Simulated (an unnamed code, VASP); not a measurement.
Two plane-wave programs on AlInAsP3

INCAR

```
  PREC = Accurate
  ENCUT = 500
  EDIFF = 1E-7
  ISMEAR = 0
  SIGMA = 0.1
  LREAL = F
  LASPH = T
  NELM = 120
  ALGO = Normal
  ISIF = 3
  LWAVE = F
  LCHARG = F
  GGA = PE
  IBRION = 2
  NSW = 100
  EDIFFG = -0.01
  GGA_COMPAT = F
  NELMIN = 4
```

Contents of KPOINTS:

```
regular mesh
0
Gamma
  12 12 4
```

The input POSCAR:

```
AlInAsP3
1.0
    3.4493020387      0.0000000000      0.0000000000
    0.0000000000      3.4493020387      0.0000000000
    0.0000000000      0.0000000000     10.1089387750
Al In P As
1 1 3 1
Direct
    0.0000000000      0.0000000000      0.7780514979
    0.5000000000      0.5000000000      0.5949385095
    0.0000000000      0.0000000000      0.0176170374
    0.5000000000      0.5000000000      0.0415534492
    0.5000000000      0.5000000000      0.2631065372
    0.0000000000      0.0000000000      0.3337517588
```

Input for the unnamed code:

```yaml
crystal:
  lattice:
    - [3.4493020387, 0.0, 0.0]
    - [0.0, 3.4493020387, 0.0]
    - [0.0, 0.0, 10.108938775]
  atoms:
    - { symbol: Al, position: [0.0, 0.0, 0.7780514979] }
    - { symbol: In, position: [0.5, 0.5, 0.5949385095] }
    - { symbol: P, position: [0.0, 0.0, 0.0176170374] }
    - { symbol: P, position: [0.5, 0.5, 0.0415534492] }
    - { symbol: P, position: [0.5, 0.5, 0.2631065372] }
    - { symbol: As, position: [0.0, 0.0, 0.3337517588] }
basis:
  ecutwfc: 420
kpoints:
  mp_grid: { grid: [12, 12, 4] }
hamiltonian:
  xc: pbe
scf:
  occupations: { method: gaussian, width: 0.1 }
output:
  forces: true
  stress: true
  eigenvalues: true
relax:
  adjacent_minimum: "off"
  f_tol: 0.01
  max_steps: 80
  cell: { stress_tol: 0.05 }
```

Alike in both runs: task relaxation of cell and atoms; functional PBE; k mesh 12 × 12 × 4; occupations gaussian, width 0.1 eV; no spin polarisation.

|  | VASP | unnamed code |
| --- | --- | --- |
| version | VASP 6.6.1 | unnamed code |
| potentials or method | VASP PAW PBE potentials, release 64 (Al, In_d, P, As) | scalar-relativistic, plane waves, PAW |
| plane-wave cutoff (eV) | 500 | 420 |
| valence electrons in the cell | 36 | 46 |

|  | VASP | unnamed code | unnamed code less VASP |
| --- | --- | --- | --- |
| gap on the k mesh at the Fermi level, each at its own relaxed structure (eV) | none | none | - |
| relaxed volume (Å³/atom) | 19.92 | 19.92 | -0.004 |
| relaxed length of the cell vector where the two differ most in proportion (Å) | 10.187 | 10.180 | -0.0069 |

A gap of «none» marks a metal or a gap that the smearing closes. VASP's potentials hold 36 valence electrons a cell and the unnamed code's 46, so a difference there can come from the potentials and not from the codes.

Time and hardware:

|  | unnamed code | VASP |
| --- | --- | --- |
| wall time | 6.5 min | not given |
| run on | 1 thread | 1 core |
| processor | Intel Xeon at 2.5 GHz (Skylake/Cascade Lake) | AMD EPYC 7R13 (Zen 3) |
| launch command | `dft run input.yaml --threads 1 --pin off --max-ram 2560MiB --backend cpu --events-out ev --progress --plain --runs-dir out` | `mpirun -np 1 vasp_std > vasp.out` |

Each run was timed once on a host shared with other jobs, which can slow it. The unnamed code's time covers its whole relaxation, of 7 steps. The unnamed code was a development build.
